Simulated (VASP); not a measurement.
Crystal: MnS.

```xyz
2
Lattice="0.0000 2.6217 2.6217 2.6217 0.0000 2.6217 2.6217 2.6217 0.0000" Properties=species:S:1:pos:R:3 pbc="T T T"
Mn    0.0000    0.0000    0.0000
S     2.6217    2.6217    2.6217
```

Base run:

```yaml
Program: VASP 6.6.1
Functional: r2SCAN
Dispersion: D3(BJ)
Potentials_or_basis: VASP PAW PBE potentials, release 64 (Mn_pv, S)
Cutoff: 520 eV
k_mesh: 9 × 9 × 9
Occupations: fermi-dirac, width 0.05 eV
Spin: collinear spin, ferromagnetic start
Starting_moments: "[4.0, 0.0] μB"
```

Its results: pressure -2.8 GPa; net moment 4.99 μB per cell; site moments Mn +4.51; S +0.13 μB.

**Question.** The run is repeated on the same cell with these changes: functional from r2SCAN to PBE; dispersion from D3(BJ) to none. What comes out?

**Answer.** Pressure -3.9 GPa; net moment 4.76 μB per cell; site moments Mn +4.29; S +0.11 μB.

Several settings changed at once, so the effect can't be laid on one alone.

Caveats: a cell with one magnetic atom can't hold antiferromagnetic order, which such compounds often take; the PAW data sets were made with another functional, which shifts forces and pressure a little (some runs); pairwise dispersion overbinds metals, which lowers pressure and volume (some runs).

Wall-clock times with 2 atoms in the input: PBE single point, 94 s; r2SCAN+D3(BJ) single point, 6.1 min. They ran on one MPI rank of Intel Xeon Platinum 8375C (Ice Lake). Launch command: `mpirun -np 1 vasp_std > vasp.out`. This isn't a like-for-like benchmark. The hosts were shared with other jobs, which can slow a run.
